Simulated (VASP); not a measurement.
# Si5PdW (F-43m) in VASP: single point with PBE

Aim: the single point of Si5PdW with PBE.

All numbers are computed with VASP 6.6.1; they aren't measurements. Logs are shortened: lines on timing, memory, paths and dates and some standing lists are left out, and cuts for length are marked.

### 1 The cell of the first run

Symmetry: F-43m, No. 216, cubic system. The conventional cell has a = 8.180 Å, b = 8.180 Å, c = 8.180 Å, α = 90.00°, β = 90.00°, γ = 90.00°. Within 2.8 Å of Si (site symmetry -43m) lie 4 Si at 2.14 Å. Si (site symmetry 3m) has 4 Si at 2.14 to 2.29 Å within 2.8 Å. Pd (site symmetry -43m) has 18 Si at 3.35 to 4.09 Å and 4 W at 3.54 Å within 4.4 Å. Within 4.6 Å of W (site symmetry -43m) lie 16 Si at 3.47 to 3.54 Å and 4 Pd at 3.54 Å.

The cell was generated, and may not be a known phase.

### 2 Single point, PBE

INCAR reads:

```
ALGO = Normal ; EDIFF = 1E-6
ENCUT = 500 ; GGA = PE
GGA_COMPAT = False ; ISIF = 2
ISMEAR = 0 ; LASPH = True
LCHARG = True ; LELF = True
LREAL = False ; LVHAR = True
LWAVE = False ; NBANDS = 31
NELM = 120 ; PREC = Accurate
SIGMA = 0.2
```

KPOINTS reads:

```
k-points
0
Gamma
  4 4 4
```

POSCAR reads:

```
Si5PdW
1.0
    0.0000000000      4.0900723677      4.0900723677
    4.0900723677      0.0000000000      4.0900723677
    4.0900723677      4.0900723677      0.0000000000
Si Pd W
5 1 1
Direct
    0.5000000000      0.5000000000      0.5000000000
    0.3490674639      0.3490674639      0.3490674639
    0.3490674639      0.3490674639      0.9527976084
    0.3490674639      0.9527976084      0.3490674639
    0.9527976084      0.3490674639      0.3490674639
    0.0000000000      0.0000000000      0.0000000000
    0.7500000000      0.7500000000      0.7500000000
```

Potentials or basis: VASP PAW PBE potentials, release 64 (Si, Pd, W_sv).

Command:

```console
cat potpaw_PBE.64/Si/POTCAR potpaw_PBE.64/Pd/POTCAR potpaw_PBE.64/W_sv/POTCAR > POTCAR
mpirun -np 1 vasp_std > vasp.out
```

OUTCAR:

```text
EDIFF = 1E-6
   ENCUT = 500
   GGA = PE
   ISIF = 2
   ISMEAR = 0
   LASPH = True
   LREAL = False
   NELM = 120
   PREC = Accurate

 ion  position               nearest neighbor table
   1  0.500  0.500  0.500-   2 2.14   3 2.14   4 2.14   5 2.14
   2  0.349  0.349  0.349-   1 2.14   3 2.29   4 2.29   5 2.29
   3  0.349  0.349  0.953-   1 2.14   2 2.29   4 2.29   5 2.29
   4  0.349  0.953  0.349-   1 2.14   2 2.29   3 2.29   5 2.29
   5  0.953  0.349  0.349-   1 2.14   2 2.29   3 2.29   4 2.29
   6  0.000  0.000  0.000-
   7  0.750  0.750  0.750-

  LATTYP: Found a face centered cubic cell.
 ALAT       =     8.1801447354

  Lattice vectors:

 A1 = (   0.0000000000,   4.0900723677,   4.0900723677)
 A2 = (   4.0900723677,   0.0000000000,   4.0900723677)
 A3 = (   4.0900723677,   4.0900723677,   0.0000000000)

Analysis of symmetry for initial positions (statically):
=====================================================================
 Subroutine PRICEL returns:
 Original cell was already a primitive cell.

 Routine SETGRP: Setting up the symmetry group for a
 face centered cubic supercell.

 Subroutine GETGRP returns: Found 24 space group operations
 (whereof 24 operations were pure point group operations)
 out of a pool of 48 trial point group operations.

The static configuration has the point symmetry T_d .

Analysis of symmetry for dynamics (positions and initial velocities):
=====================================================================
 Subroutine PRICEL returns:
 Original cell was already a primitive cell.

 Routine SETGRP: Setting up the symmetry group for a
 face centered cubic supercell.

 Subroutine GETGRP returns: Found 24 space group operations
 (whereof 24 operations were pure point group operations)
 out of a pool of 48 trial point group operations.

The dynamic configuration has the point symmetry T_d .

 Subroutine INISYM returns: Found 24 space group operations
 (whereof 24 operations are pure point group operations),
 and found     1 'primitive' translations

----------------------------------------------------------------------------------------

                                     Primitive cell

  volume of cell :     136.8431

  direct lattice vectors                    reciprocal lattice vectors
[... 81 lines left out ...]
   LREAL  =      F    real-space projection
   EDIFFG = 0.1E-04   stopping-criterion for IOM
   NSW    =      0    number of steps for IOM
   IBRION =     -1    ionic relax: 0-MD 1-quasi-New 2-CG
   NFREE  =      0    steps in history (QN), initial steepest desc. (CG)
   ISIF   =      2    stress and relaxation
   ISYM   =      2    0-nonsym 1-usesym 2-fastsym
   POTIM  = 0.5000    time-step for ionic-motion
   TEBEG  =    0.0;   TEEND  =   0.0 temperature during run
   PSTRESS=    0.0 pullay stress
   NELECT =      44.0000    total number of electrons
   NUPDOWN=      -1.0000    fix difference up-down
   EMIN   =  10.00;   EMAX   =-10.00  energy-range for DOS
   EFERMI =   0.00;   METHOD = LEGACY
   ISMEAR =     0;   SIGMA  =   0.20  broadening in eV -4-tet -1-fermi 0-gaus
   EFERMI_NEDOS =   21; number of points for ismear=-14 and -15
   IALGO  =     38    algorithm
   IMIX   =      4    mixing-type and parameters
     AMIX     =   0.40;   BMIX     =  1.00
     AMIX_MAG =   1.60;   BMIX_MAG =  1.00
  volume/ion in A,a.u.               =      19.55       131.92
  Fermi-wavevector in a.u.,A,eV,Ry     =   1.121549  2.119419 17.114375  1.257871
  Thomas-Fermi vector in A             =   2.258203
   LORBIT       =      0    0 simple, 1 ext, 2 COOP (PROOUT), +10 PAW based schemes
   GGA     = PE    functional components
   LHFCALC =     F    Hartree Fock is set to
   AEXX    =    0.0000 exact exchange contribution
   IVDW    =     0    specifies the selected vdW correction
   LEPSILON=     F    determine dielectric tensor
   LRPA    =     F    only Hartree local field effects (RPA)
 non-spin polarized calculation
 Gauss-broadening in eV      SIGMA  =   0.20
  energy-cutoff  :      500.00
  volume of cell :      136.84
 maximum number of plane-waves:      3511
   NGX = 21   NGY = 21   NGZ = 21

 number of electron      44.0000002 magnetization

 Free energy of the ion-electron system (eV)
  ---------------------------------------------------
  ext. energy  EPLUGINS =         0.00000000
  ---------------------------------------------------
  free energy    TOTEN  =       -34.67761696 eV

  energy without entropy =      -34.50621459  energy(sigma->0) =      -34.59191578

 E-fermi :   6.5572     XC(G=0): -10.3448

 val. band max:        6.5286532355   @ k =   0.2500   0.0000   0.0000
 cond. band min:       6.5870949247   @ k =   0.5000   0.5000   0.0000
 fundamental gap:      0.0584416892
 Fermi energy:         6.5572184953

 k-point     1 :       0.0000    0.0000    0.0000
  band No.  band energies     occupation
      1     -68.0991      2.00000
      2     -32.1859      2.00000
      3     -32.1859      2.00000
      4     -32.1859      2.00000
      5      -6.6402      2.00000
      6      -2.8650      2.00000
[... 261 lines left out ...]
     30       9.9078      0.00000
     31       9.9702      0.00000

------------------------ aborting loop because EDIFF is reached ----------------------------------------

  FORCE on cell =-STRESS in cart. coord.  units (eV):
  Direction    XX          YY          ZZ          XY          YZ          ZX
  --------------------------------------------------------------------------------------
  -------------------------------------------------------------------------------------
  Total        0.3243842      0.3243842      0.3243842     -0.0000000      0.0000000      0.0000000
  in kB        3.7979330      3.7979330      3.7979330     -0.0000000      0.0000000      0.0000000
  external PRESSURE =       3.7979330 kB  Pullay stress =       0.0000000 kB

 VOLUME and BASIS-vectors are now :
 -----------------------------------------------------------------------------
  energy-cutoff  :      500.00
  volume of cell :      136.84
      direct lattice vectors                 reciprocal lattice vectors
     0.000000000  4.090072368  4.090072368    -0.122247226  0.122247226  0.122247226
     4.090072368  0.000000000  4.090072368     0.122247226 -0.122247226  0.122247226
     4.090072368  4.090072368  0.000000000     0.122247226  0.122247226 -0.122247226

 POSITION                                       TOTAL-FORCE (eV/Angst)
 -----------------------------------------------------------------------------------
      4.09007      4.09007      4.09007         0.000000      0.000000      0.000000
      2.85542      2.85542      2.85542         0.046880      0.046880      0.046880
      5.32472      5.32472      2.85542        -0.046880     -0.046880      0.046880
      5.32472      2.85542      5.32472        -0.046880      0.046880     -0.046880
      2.85542      5.32472      5.32472         0.046880     -0.046880     -0.046880
      0.00000      0.00000      0.00000         0.000000      0.000000      0.000000
      6.13511      6.13511      6.13511         0.000000      0.000000      0.000000
 -----------------------------------------------------------------------------------
    total drift:                               -0.000000     -0.000000      0.000000

  FREE ENERGIE OF THE ION-ELECTRON SYSTEM (eV)
  ---------------------------------------------------
  free  energy   TOTEN  =       -34.6776169626 eV

  energy  without entropy=      -34.5062145946  energy(sigma->0) =      -34.59191578
```

Wall time 52 s (1 thread of Intel Xeon 8481C, shared host); peak memory 0.26 GiB.

Results:

```yaml
Free_energy: -34.6776 eV
Pressure: 0.4 GPa
Largest_force: 0.081 eV/Å
Band_gap_on_the_k_mesh: zero (bands 22 and 23 overlap by 0.79 eV)
```

Forces on the atoms (eV/Å):
```
Si   0.000  0.000  0.000
Si   0.047  0.047  0.047
Si  -0.047 -0.047  0.047
Si  -0.047  0.047 -0.047
Si   0.047 -0.047 -0.047
Pd   0.000  0.000  0.000
W    0.000  0.000  0.000
```

Levels at points of the mesh, in eV from the Fermi level:
```tsv
k point	band 19	band 20	band 21	band 22	band 23	band 24	band 25	band 26
(0.00, 0.00, 0.00)	-0.75	-0.75	0.39	0.39	0.39	1.71	1.71	1.71
(0.50, 0.00, 0.00)	-0.73	-0.73	-0.69	-0.40	-0.40	0.18	0.18	0.50
(0.50, 0.50, 0.00)	-0.96	-0.58	-0.29	-0.29	0.03	0.90	0.90	1.32
```

Caveat: spin-orbit coupling is left out, which moves the levels of the heavy elements.

The gap in the log of VASP goes by the Fermi energy; the results here count the filled bands.